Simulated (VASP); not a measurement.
# Al in VASP: single point with PBE

Aim: the single point of Al with PBE.

All numbers are computed with VASP 6.6.1; they aren't measurements. Logs are shortened: lines on timing, memory, paths and dates and some standing lists are left out, and cuts for length are marked.

## (1) The cell of the first run

The cell holds a slab with vacuum, 4 atoms: a = 2.936 Å, b = 2.936 Å, c = 33.226 Å, α = 90.00°, β = 90.00°, γ = 120.00°.

## (2) Single point, PBE

File INCAR:

```
PREC = Accurate ; ENCUT = 400
EDIFF = 1E-6 ; ISMEAR = 1
SIGMA = 0.1 ; LREAL = F
LASPH = T ; NELM = 120
ALGO = Normal ; ISIF = 2
LWAVE = F ; LCHARG = F
LDIPOL = T ; IDIPOL = 3
DIPOL = 0.5 0.5 0.712 ; GGA = PE
NBANDS = 14 ; GGA_COMPAT = F
NELMDL = -8
```

File KPOINTS:

```
regular mesh
0
Gamma
  15 15 1
```

File POSCAR:

```
Al
1.0
    2.9361876910      0.0000000000      0.0000000000
   -1.4680938455      2.5428131307      0.0000000000
    0.0000000000      0.0000000000     33.2263849280
Al
4
Direct
    0.6666666667      0.3333333333      0.6083755564
    0.3333333333      0.6666666667      0.6773512427
    0.0000000000      1.0000000000      0.7464113171
    0.6666666667      0.3333333333      0.8163810060
```

Potentials or basis: VASP PAW PBE potentials, release 64 (Al).

Command:

```bash
> cat potpaw_PBE.64/Al/POTCAR > POTCAR
> mpirun -np 1 vasp_std > vasp.out
```

OUTCAR:

```text
PREC = Accurate
   ENCUT = 400
   EDIFF = 1E-6
   ISMEAR = 1
   LREAL = F
   LASPH = T
   NELM = 120
   ISIF = 2
   GGA = PE
   NELMDL = -8

 ion  position               nearest neighbor table
   1  0.667  0.333  0.608-   2 2.85   2 2.85   2 2.85
   2  0.333  0.667  0.677-   1 2.85   1 2.85   1 2.85   3 2.85   3 2.85   3 2.85
   3  0.000  0.000  0.746-   2 2.85   2 2.85   2 2.85   4 2.88   4 2.88   4 2.88
   4  0.667  0.333  0.816-   3 2.88   3 2.88   3 2.88

  LATTYP: Found a hexagonal cell.
 ALAT       =     2.9361876910
 C/A-ratio  =    11.3161651858

  Lattice vectors:

 A1 = (   2.9361876910,   0.0000000000,   0.0000000000)
 A2 = (  -1.4680938455,   2.5428131307,   0.0000000000)
 A3 = (   0.0000000000,   0.0000000000,  33.2263849280)

Analysis of symmetry for initial positions (statically):
=====================================================================
 Subroutine PRICEL returns:
 Original cell was already a primitive cell.

 Routine SETGRP: Setting up the symmetry group for a
 hexagonal supercell.

 Subroutine GETGRP returns: Found  6 space group operations
 (whereof  6 operations were pure point group operations)
 out of a pool of 24 trial point group operations.

The static configuration has the point symmetry C_3v.

Analysis of symmetry for dynamics (positions and initial velocities):
=====================================================================
 Subroutine PRICEL returns:
 Original cell was already a primitive cell.

 Routine SETGRP: Setting up the symmetry group for a
 hexagonal supercell.

 Subroutine GETGRP returns: Found  6 space group operations
 (whereof  6 operations were pure point group operations)
 out of a pool of 24 trial point group operations.

The dynamic configuration has the point symmetry C_3v.

 Subroutine INISYM returns: Found  6 space group operations
 (whereof  6 operations are pure point group operations),
 and found     1 'primitive' translations

----------------------------------------------------------------------------------------

                                     Primitive cell

  volume of cell :     248.0741

  direct lattice vectors                    reciprocal lattice vectors
     2.936187691  0.000000000  0.000000000     0.340577683  0.196632617  0.000000000
    -1.468093846  2.542813131  0.000000000     0.000000000  0.393265234  0.000000000
     0.000000000  0.000000000 33.226384928     0.000000000  0.000000000  0.030096563

  length of vectors
     2.936187691  2.936187691 33.226384928     0.393265234  0.393265234  0.030096563

  position of ions in fractional coordinates (direct lattice)
     0.666666667  0.333333333  0.608375556
     0.333333333  0.666666667  0.677351243
     0.000000000  0.000000000  0.746411317
     0.666666667  0.333333333  0.816381006

  ion indices of the primitive-cell ions
   primitive index   ion index
                 1           1
                 2           2
                 3           3
                 4           4

----------------------------------------------------------------------------------------

 KPOINTS: regular mesh

Automatic generation of k-mesh.
 Grid dimensions read from file:
 generate k-points for:   15   15    1

 Generating k-lattice:

  Cartesian coordinates                     Fractional coordinates (reciprocal lattice)
     0.022705179  0.013108841  0.000000000     0.066666667 -0.000000000  0.000000000
     0.000000000  0.026217682  0.000000000     0.000000000  0.066666667  0.000000000
     0.000000000  0.000000000  0.030096563     0.000000000  0.000000000  1.000000000

  Length of vectors
     0.026217682  0.026217682  0.030096563

  Shift w.r.t. Gamma in fractional coordinates (k-lattice)
     0.000000000  0.000000000  0.000000000

 Subroutine IBZKPT returns following result:
 ===========================================

 Found     27 irreducible k-points:

 Following reciprocal coordinates:
            Coordinates               Weight
  0.000000  0.000000  0.000000      1.000000
  0.066667  0.000000  0.000000      6.000000
  0.133333  0.000000  0.000000      6.000000
  0.200000  0.000000  0.000000      6.000000
  0.266667  0.000000  0.000000      6.000000
  0.333333  0.000000  0.000000      6.000000
[... 16 lines left out ...]
  0.333333  0.200000  0.000000     12.000000
  0.400000  0.200000  0.000000      6.000000
 [... further k-points ...]
   k-points           NKPTS =     27   k-points in BZ     NKDIM =     27   number of bands    NBANDS=     14
   number of dos      NEDOS =    301   number of ions     NIONS =      4
   total plane-waves  NPLWV =  89600
   dimension x,y,z NGX =    20 NGY =   20 NGZ =  224
   dimension x,y,z NGXF=    40 NGYF=   40 NGZF=  448
   ions per type =               4
   NGX,Y,Z   is equivalent  to a cutoff of  11.32, 11.32, 11.21 a.u.
   NGXF,Y,Z  is equivalent  to a cutoff of  22.65, 22.65, 22.42 a.u.
 SYSTEM =  unknown system
   PREC   = accura    normal or accurate (medium, high low for compatibility)
   ISTART =      0    job   : 0-new  1-cont  2-samecut
   ICHARG =      2    charge: 1-file 2-atom 10-const
   ISPIN  =      1    spin polarized calculation?
   LNONCOLLINEAR =      F non collinear calculations
   LSORBIT =      F    spin-orbit coupling
   LASPH  =      T    aspherical Exc in radial PAW
   ENCUT  =  400.0 eV  29.40 Ry    5.42 a.u.   4.79  4.79 54.18*2*pi/ulx,y,z
   NELM   =    120;   NELMIN=  2; NELMDL= -8     # of ELM steps
   EDIFF  = 0.1E-05   stopping-criterion for ELM
   LREAL  =      F    real-space projection
[... 7 lines left out ...]
   TEBEG  =    0.0;   TEEND  =   0.0 temperature during run
   PSTRESS=    0.0 pullay stress
   NELECT =      12.0000    total number of electrons
   NUPDOWN=      -1.0000    fix difference up-down
   EMIN   =  10.00;   EMAX   =-10.00  energy-range for DOS
   EFERMI =   0.00;   METHOD = LEGACY
   ISMEAR =     1;   SIGMA  =   0.10  broadening in eV -4-tet -1-fermi 0-gaus
   EFERMI_NEDOS =   21; number of points for ismear=-14 and -15
   IALGO  =     38    algorithm
   IMIX   =      4    mixing-type and parameters
     AMIX     =   0.40;   BMIX     =  1.00
     AMIX_MAG =   1.60;   BMIX_MAG =  1.00
  volume/ion in A,a.u.               =      62.02       418.52
  Fermi-wavevector in a.u.,A,eV,Ry     =   0.596497  1.127216  4.841068  0.355808
  Thomas-Fermi vector in A             =   1.646865
   LORBIT       =      0    0 simple, 1 ext, 2 COOP (PROOUT), +10 PAW based schemes
   GGA     = PE    functional components
   LHFCALC =     F    Hartree Fock is set to
   AEXX    =    0.0000 exact exchange contribution
   IVDW    =     0    specifies the selected vdW correction
   LEPSILON=     F    determine dielectric tensor
   LRPA    =     F    only Hartree local field effects (RPA)
 non-spin polarized calculation
 Methfessel and Paxton  Order N= 1 SIGMA  =   0.10
  energy-cutoff  :      400.00
  volume of cell :      248.07
 maximum number of plane-waves:      4536
 NGX is ok and might be reduce to    20

 dipolmoment           0.000000      0.000000      0.000216 electrons x Angstroem

 number of electron      12.0000000 magnetization

 dipolmoment           0.000000      0.000000     -0.000604 electrons x Angstroem

 Free energy of the ion-electron system (eV)
  ---------------------------------------------------
  ext. energy  EPLUGINS =         0.00000000
  ---------------------------------------------------
  free energy    TOTEN  =       -14.12752976 eV

  energy without entropy =      -14.12412284  energy(sigma->0) =      -14.12639412

 E-fermi :  -0.7404     XC(G=0):  -3.3519

 val. band max:       -0.7630309538   @ k =   0.3333   0.0667   0.0000
 cond. band min:      -0.7235845740   @ k =   0.4667   0.0667   0.0000
 fundamental gap:      0.0394463798
 Fermi energy:        -0.7403697865

 k-point     1 :       0.0000    0.0000    0.0000
  band No.  band energies     occupation
      1     -11.2612      2.00000
      2     -10.1726      2.00000
      3      -8.5056      2.00000
      4      -6.2168      2.00000
      5      -3.8124      2.00000
      6      -0.8715      2.06887
      7       1.6150      0.00000
      8       2.8588      0.00000
      9       3.2254      0.00000
     10       3.6519      0.00000
     11       3.6968      0.00000
     12       4.6620      0.00000
     13       4.7394      0.00000
     14       6.0888      0.00000

 k-point     2 :       0.0667    0.0000    0.0000
  band No.  band energies     occupation
      1     -11.1597      2.00000
      2     -10.0716      2.00000
      3      -8.4053      2.00000
      4      -6.1167      2.00000
      5      -3.7171      2.00000
      6      -0.7765      1.56935
      7       1.7100      0.00000
      8       2.9590      0.00000
      9       3.3278      0.00000
     10       3.7518      0.00000
     11       3.7986      0.00000
     12       4.7610      0.00000
     13       4.8372      0.00000
     14       6.1840      0.00000

 k-point     3 :       0.1333    0.0000    0.0000
  band No.  band energies     occupation
      1     -10.8556      2.00000
      2      -9.7691      2.00000
      3      -8.1051      2.00000
      4      -5.8169      2.00000
      5      -3.4317      2.00000
      6      -0.4938     -0.00270
      7       1.9878      0.00000
      8       3.2552      0.00000
      9       3.6330      0.00000
     10       4.0421      0.00000
     11       4.1000      0.00000
     12       4.9623      0.00000
     13       5.0970      0.00000
     14       5.3138      0.00000

 k-point     4 :       0.2000    0.0000    0.0000
  band No.  band energies     occupation
      1     -10.3501      2.00000
      2      -9.2664      2.00000
      3      -7.6064      2.00000
      4      -5.3197      2.00000
      5      -2.9575      2.00000
      6      -0.0376     -0.00000
      7       2.2950      0.00000
      8       2.9914      0.00000
      9       3.7364      0.00000
     10       3.8598      0.00000
     11       4.1562      0.00000
     12       4.5667      0.00000
     13       4.6359      0.00000
     14       5.3517      0.00000

 k-point     5 :       0.2667    0.0000    0.0000
  band No.  band energies     occupation
      1      -9.6453      2.00000
      2      -8.5656      2.00000
      3      -6.9115      2.00000
      4      -4.6296      2.00000
      5      -2.3008      2.00000
      6       0.2882     -0.00000
      7       0.9350     -0.00000
      8       1.7175      0.00000
      9       3.0104      0.00000
     10       3.4437      0.00000
     11       4.4850      0.00000
[... 276 lines left out ...]
 k-point    22 :       0.2667    0.2000    0.0000
  band No.  band energies     occupation
      1      -7.5508      2.00000
      2      -6.4844      2.00000
      3      -4.8545      2.00000
      4      -2.6487      2.00000
      5      -1.7172      2.00000
      6      -0.7107      0.52186
      7      -0.4219     -0.00006
      8      -0.0433     -0.00000
      9       0.6668     -0.00000
     10       1.0977     -0.00000
     11       2.4135      0.00000
     12       2.7794      0.00000
     13       3.3977      0.00000
     14       4.6678      0.00000

 k-point    23 :       0.3333    0.2000    0.0000
  band No.  band energies     occupation
      1      -6.3676      2.00000
      2      -5.3115      2.00000
      3      -3.7207      2.00000
      4      -3.4640      2.00000
      5      -2.4226      2.00000
      6      -1.4027      2.00000
      7      -0.7700      1.47738
      8      -0.5717     -0.03822
      9       0.4999     -0.00000
     10       0.9624     -0.00000
     11       1.5845      0.00000
     12       2.2327      0.00000
     13       3.6836      0.00000
     14       3.9333      0.00000

 k-point    24 :       0.4000    0.2000    0.0000
  band No.  band energies     occupation
      1      -5.0122      2.00000
      2      -4.9899      2.00000
      3      -3.9984      2.00000
      4      -3.9431      2.00000
      5      -2.5465      2.00000
      6      -2.0501      2.00000
      7      -0.7883      1.71700
      8      -0.3365     -0.00000
      9       0.2513     -0.00000
     10       0.6485     -0.00000
     11       1.9184      0.00000
     12       2.2199      0.00000
     13       2.4925      0.00000
     14       4.1805      0.00000

 [... further k-points ...]

------------------------ aborting loop because EDIFF is reached ----------------------------------------

 vacuum level on the upper side and lower side of the slab       (xc-potential included)        -0.016        -0.002

  FORCE on cell =-STRESS in cart. coord.  units (eV):
  Direction    XX          YY          ZZ          XY          YZ          ZX
  --------------------------------------------------------------------------------------
  -------------------------------------------------------------------------------------
  Total       -2.5236514     -2.5236514     -0.5102891      0.0000000      0.0000000      0.0000000
  in kB      -16.2989115    -16.2989115     -3.2956836      0.0000000      0.0000000      0.0000000
  external PRESSURE =     -11.9645022 kB  Pullay stress =       0.0000000 kB

 VOLUME and BASIS-vectors are now :
 -----------------------------------------------------------------------------
  energy-cutoff  :      400.00
  volume of cell :      248.07
      direct lattice vectors                 reciprocal lattice vectors
     2.936187691  0.000000000  0.000000000     0.340577683  0.196632617  0.000000000
    -1.468093846  2.542813131  0.000000000     0.000000000  0.393265234  0.000000000
     0.000000000  0.000000000 33.226384928     0.000000000  0.000000000  0.030096563

 POSITION                                       TOTAL-FORCE (eV/Angst)
 -----------------------------------------------------------------------------------
      1.46809      0.84760     20.21412        -0.000000      0.000000      0.007534
     -0.00000      1.69521     22.50593        -0.000000     -0.000000      0.104682
      0.00000      0.00000     24.80055        -0.000000      0.000000     -0.014416
      1.46809      0.84760     27.12539         0.000000      0.000000     -0.097800
 -----------------------------------------------------------------------------------
    total drift:                                0.000000     -0.000000     -0.000013

  FREE ENERGIE OF THE ION-ELECTRON SYSTEM (eV)
  ---------------------------------------------------
  free  energy   TOTEN  =       -14.1275297610 eV

  energy  without entropy=      -14.1241228412  energy(sigma->0) =      -14.12639412

 vacuum level on the upper side and lower side of the slab         3.227         3.242
```

Run time: 3.9 min. Hardware: 1 thread of Intel Xeon 8481C, shared host; peak memory 0.27 GiB.

What came out:

- Free energy: -14.1275 eV
- Largest force: 0.105 eV/Å
- Band gap on the k mesh: zero (bands 6 and 7 overlap by 1.90 eV)

Forces on the atoms (eV/Å):
```
Al   0.000  0.000  0.008
Al   0.000  0.000  0.105
Al   0.000  0.000 -0.014
Al   0.000  0.000 -0.098
```

Levels at points of the mesh, in eV from the Fermi level:
| k point | band 2 | band 3 | band 4 | band 5 | band 6 | band 7 | band 8 | band 9 | band 10 | band 11 |
| --- | --- | --- | --- | --- | --- | --- | --- | --- | --- | --- |
| (0.00, 0.00, 0.00) | -9.43 | -7.77 | -5.48 | -3.07 | -0.13 | 2.36 | 3.60 | 3.97 | 4.39 | 4.44 |

The gap in the log of VASP goes by the Fermi energy; the results here count the filled bands.